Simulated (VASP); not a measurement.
# HfCo (Pm-3m) in VASP: notebook, part 2 of 2

VASP 6.6.1. The steps go on from the part before.

### Step 3. Single point, LDA, collinear spin, antiferromagnetic start

The input, INCAR:

```
SYSTEM = HfCo
  PREC = Accurate
  ENCUT = 520
  EDIFF = 1E-7
  ISMEAR = -1
  SIGMA = 0.1
  LREAL = .False.
  LASPH = .True.
  NELM = 150
  ALGO = Normal
  ISIF = 2
  LWAVE = .False.
  LCHARG = .False.
  ISPIN = 2
  MAGMOM = 0 0 2 -2
  LORBIT = 11
  LMAXMIX = 4
  NBANDS = 31
```

The input, KPOINTS:

```
regular mesh
0
Gamma
  5 10 10
  0 0 0
```

The input, POSCAR:

```
HfCo
1.0
    6.3280000000      0.0000000000      0.0000000000
    0.0000000000      3.1640000000      0.0000000000
    0.0000000000      0.0000000000      3.1640000000
Hf Co
2 2
Direct
    0.2500000000      0.5000000000      0.5000000000
    0.7500000000      0.5000000000      0.5000000000
    0.0000000000      0.0000000000      0.0000000000
    0.5000000000      0.0000000000      0.0000000000
```

Potentials or basis: VASP PAW LDA potentials, release 64 (Hf_pv, Co).

Started as:

```console
$ cat potpaw_LDA.64/Hf_pv/POTCAR potpaw_LDA.64/Co/POTCAR > POTCAR
$ mpirun -np 1 vasp_std > vasp.out
```

OUTCAR:

```text
SYSTEM = HfCo
   PREC = Accurate
   ENCUT = 520
   EDIFF = 1E-7
   ISMEAR = -1
   LREAL = .False.
   LASPH = .True.
   NELM = 150
   ISIF = 2
   ISPIN = 2
   LORBIT = 11

 ion  position               nearest neighbor table
   1  0.250  0.500  0.500-   3 2.74   4 2.74   3 2.74   4 2.74   3 2.74   4 2.74   3 2.74   4 2.74
                             2 3.16   2 3.16
   2  0.750  0.500  0.500-   3 2.74   4 2.74   3 2.74   4 2.74   3 2.74   4 2.74   3 2.74   4 2.74
                             1 3.16   1 3.16
   3  0.000  0.000  0.000-   1 2.74   2 2.74   1 2.74   2 2.74   1 2.74   2 2.74   1 2.74   2 2.74

   4  0.500  0.000  0.000-   1 2.74   2 2.74   1 2.74   2 2.74   1 2.74   2 2.74   1 2.74   2 2.74

  LATTYP: Found a simple tetragonal cell.
 ALAT       =     3.1640000000
 C/A-ratio  =     2.0000000000

  Lattice vectors:

 A1 = (   0.0000000000,   3.1640000000,   0.0000000000)
 A2 = (   0.0000000000,   0.0000000000,   3.1640000000)
 A3 = (   6.3280000000,   0.0000000000,   0.0000000000)

Analysis of symmetry for initial positions (statically):
=====================================================================
 Subroutine PRICEL returns following result:

  LATTYP: Found a simple cubic cell.
 ALAT       =     3.1640000000
[... 12 lines left out ...]
 Subroutine GETGRP returns: Found 16 space group operations
 (whereof 16 operations were pure point group operations)
 out of a pool of 16 trial point group operations.

The static configuration has the point symmetry D_4h.

Analysis of symmetry for dynamics (positions and initial velocities):
=====================================================================
 Subroutine PRICEL returns following result:

  LATTYP: Found a simple cubic cell.
 ALAT       =     3.1640000000
[... 12 lines left out ...]
 Subroutine GETGRP returns: Found 16 space group operations
 (whereof 16 operations were pure point group operations)
 out of a pool of 16 trial point group operations.

The dynamic configuration has the point symmetry D_4h.

Analysis of structural, dynamic, and magnetic symmetry:
=====================================================================
 Subroutine PRICEL returns following result:

  LATTYP: Found a simple cubic cell.
 ALAT       =     3.1640000000
[... 165 lines left out ...]

 E-fermi :   6.9019     XC(G=0): -12.4833

 val. band max:        6.8591021608   @ k =   0.4000   0.4000   0.0000
 cond. band min:       6.9143726499   @ k =   0.2000   0.3000   0.3000
 fundamental gap:      0.0552704890
 Fermi energy:         6.9018758516

 spin component 1

 k-point     1 :       0.0000    0.0000    0.0000
  band No.  band energies     occupation
      1     -23.8561      1.00000
      2     -23.3855      1.00000
      3     -23.3855      1.00000
      4     -23.3855      1.00000
      5     -23.3486      1.00000
      6     -23.3486      1.00000
[... 805 lines left out ...]
     30      15.0905      0.00000
     31      16.0920      0.00000

 [... further k-points ...]

 spin component 2

 k-point     1 :       0.0000    0.0000    0.0000
  band No.  band energies     occupation
      1     -23.8561      1.00000
      2     -23.3855      1.00000
      3     -23.3855      1.00000
      4     -23.3855      1.00000
      5     -23.3486      1.00000
      6     -23.3486      1.00000
[... 805 lines left out ...]
     30      15.0905      0.00000
     31      16.0920      0.00000

 [... further k-points ...]
[... 5 lines left out ...]
  --------------------------------------------------------------------------------------
  -------------------------------------------------------------------------------------
  Total       -5.5476934     -5.5477213     -5.5477213      0.0000000      0.0000000     -0.0000000
  in kB     -140.3083805   -140.3090867   -140.3090867      0.0000000      0.0000000     -0.0000000
  external PRESSURE =    -140.3088513 kB  Pullay stress =       0.0000000 kB

 VOLUME and BASIS-vectors are now :
 -----------------------------------------------------------------------------
  energy-cutoff  :      520.00
  volume of cell :       63.35
      direct lattice vectors                 reciprocal lattice vectors
     6.328000000  0.000000000  0.000000000     0.158027813  0.000000000  0.000000000
     0.000000000  3.164000000  0.000000000     0.000000000  0.316055626  0.000000000
     0.000000000  0.000000000  3.164000000     0.000000000  0.000000000  0.316055626

 POSITION                                       TOTAL-FORCE (eV/Angst)
 -----------------------------------------------------------------------------------
      1.58200      1.58200      1.58200        -0.000000      0.000000      0.000000
      4.74600      1.58200      1.58200         0.000000      0.000000      0.000000
      0.00000      0.00000      0.00000        -0.000000      0.000000      0.000000
      3.16400      0.00000      0.00000        -0.000000     -0.000000     -0.000000
 -----------------------------------------------------------------------------------
    total drift:                                0.000000      0.000000      0.000000

  FREE ENERGIE OF THE ION-ELECTRON SYSTEM (eV)
  ---------------------------------------------------
  free  energy   TOTEN  =       -39.2617658021 eV

  energy  without entropy=      -39.1053402329  energy(sigma->0) =      -39.18355302

 total charge

# of ion       s       p       d       tot
------------------------------------------
    1        0.396   6.486   1.567   8.449
    2        0.396   6.486   1.567   8.449
    3        0.510   0.393   7.392   8.296
    4        0.510   0.393   7.392   8.296
--------------------------------------------------
tot          1.812  13.759  17.917  33.489

 magnetization (x)

# of ion       s       p       d       tot
------------------------------------------
    1        0.000   0.000   0.000   0.000
    2        0.000   0.000   0.000   0.000
    3       -0.000  -0.000   0.000   0.000
    4        0.000   0.000  -0.000  -0.000
--------------------------------------------------
tot          0.000   0.000   0.000   0.000
```

stdout:

```text
POSCAR found type information on POSCAR HfCo
 POSCAR found :  2 types and       4 ions
 scaLAPACK will be used
 LDA part: xc-table for (Slater(with rela. corr.)+CA(PZ))
 , standard interpolation
 POSCAR, INCAR and KPOINTS ok, starting setup
 FFT: planning ... GRIDC
 FFT: planning ... GRID_SOFT
 FFT: planning ... GRID
 WAVECAR not read
 entering main loop
```

Run time: 3 min. Hardware: 1 thread of Intel Xeon 8481C, shared host; peak memory 0.3 GiB.

Results:

```yaml
Free_energy: -39.2618 eV
Pressure: -14.0 GPa
Band_gap_on_the_k_mesh: zero (filled and empty bands overlap)
Net_moment: 0.00 μB per cell
Valence_electrons_inside_the_program's_atomic_spheres: Hf 8.45; Co 8.30
```

Levels at points of the mesh, in eV from the Fermi level:
Spin up:
| k point | band 16 | band 17 | band 18 | band 19 | band 20 | band 21 | band 22 | band 23 |
| --- | --- | --- | --- | --- | --- | --- | --- | --- |
| (0.00, 0.00, 0.00) | -1.30 | -1.30 | -0.97 | -0.68 | -0.09 | 1.09 | 1.09 | 1.47 |
| (0.00, 0.50, 0.00) | -0.97 | -0.68 | -0.61 | -0.26 | -0.09 | 0.89 | 0.89 | 1.47 |
| (0.00, 0.50, 0.50) | -1.91 | -0.61 | -0.59 | -0.59 | -0.26 | 0.89 | 0.89 | 1.65 |
Spin down:
```csv
k point,band 15,band 16,band 17,band 18,band 19,band 20,band 21,band 22,band 23,band 24
"(0.00, 0.00, 0.00)",-1.30,-1.30,-1.30,-0.97,-0.68,-0.09,1.09,1.09,1.47,1.47
"(0.00, 0.50, 0.00)",-1.33,-0.97,-0.68,-0.61,-0.26,-0.09,0.89,0.89,1.47,1.47
"(0.00, 0.50, 0.50)",-1.91,-1.91,-0.61,-0.59,-0.59,-0.26,0.89,0.89,1.65,4.16
```

Caveat: the cell stands under tension; the moments typed at the start vanished in this run; spin-orbit coupling is left out, which moves the levels of the heavy elements.

The gap in the log of VASP goes by the Fermi energy; the results here count the filled bands.